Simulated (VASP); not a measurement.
Write the native input for VASP 6.6.1 that does the following.

- Task: relaxation of cell and atoms
- Functional: PBE
- Potentials or basis: VASP PAW PBE potentials, release 64 (Nd_3, Pb_d, I), 4f in core
- Cutoff: 500 eV
- k mesh: 8 × 8 × 6
- Occupations: gaussian, width 0.1 eV
- Spin: no spin polarisation
- Dipole correction: no
- Further INCAR settings: ALGO = Normal; EDIFF = 1e-07; IBRION = 2; EDIFFG = -0.01; NSW = 100; ISIF = 3

The structure of NdPbI4 lies in POSCAR:

```
NdPbI4
1.0
    5.4911613689      0.0000000000      0.0000000000
    0.0000000000      5.4911613689      0.0000000000
    0.0000000000      0.0000000000      7.9968524743
Nd Pb I
1 1 4
Direct
    0.5000000000      0.5000000000      0.5000000000
    0.0000000000      0.0000000000      0.0000000000
    0.5000000000      0.0000000000      0.7378411101
    0.0000000000      0.5000000000      0.2621588899
    0.5000000000      0.0000000000      0.2621588899
    0.0000000000      0.5000000000      0.7378411101
```

The cell was generated, and may not be a known phase.

These files were run (other wordings do the same):

INCAR

```
PREC     = Accurate       # precision mode
ENCUT    = 500            # plane-wave cutoff, eV
EDIFF    = 1E-7           # SCF threshold, eV
ISMEAR   = 0              # smearing method
SIGMA    = 0.1            # smearing width, eV
LREAL    = False          # projectors in reciprocal space
LASPH    = True           # aspherical terms in the spheres
NELM     = 200            # most SCF steps
ALGO     = Normal         # electronic algorithm
ISIF     = 3              # what is computed and relaxed
LWAVE    = False          # write WAVECAR
LCHARG   = False          # write CHGCAR
GGA      = PE             # functional
IBRION   = 2              # ionic algorithm
NSW      = 100            # ionic steps
EDIFFG   = -0.01          # ionic threshold
GGA_COMPAT= False        
NELMIN   = 4            
LMAXMIX  = 6              # l up to which the mixer works
```

KPOINTS

```
Automatic mesh
0
Gamma
  8 8 6
```

Potentials or basis: VASP PAW PBE potentials, release 64 (Nd_3, Pb_d, I), 4f in core.

The run is started by

```sh
$ cat potpaw_PBE.64/Nd_3/POTCAR potpaw_PBE.64/Pb_d/POTCAR potpaw_PBE.64/I/POTCAR > POTCAR
$ mpirun -np 1 vasp_std > vasp.out
```

Results of the run:

```yaml
Relaxed_volume: 40.26 Å³/atom
Relaxed_cell: a = 5.502 Å, b = 5.502 Å, c = 7.982 Å, α = 90.00°, β = 90.00°, γ = 90.00°
Space_group_after_relaxing_to_0.1_Å: P4/mmm (No. 123)
Energy_gained_by_relaxing: 0.1 meV/atom
Ionic_steps: 5
Pressure_after_relaxing: 0.0 GPa
Band_gap_on_the_k_mesh: zero (an odd number of electrons rules out a gap without spin polarisation)
```

Caveat: spin-orbit coupling is left out, which moves the levels of the heavy elements; the 4f electrons are frozen in the core, so they carry no moment and show no levels; an odd number of electrons without spin polarisation forces a metal; a magnetic or distorted state may lie lower; the run has no spin polarisation.

Run time: 15 min on 1 thread of Intel(R) Xeon(R) 6975P-C (Granite Rapids), on a shared host, peak memory 0.62 GiB.
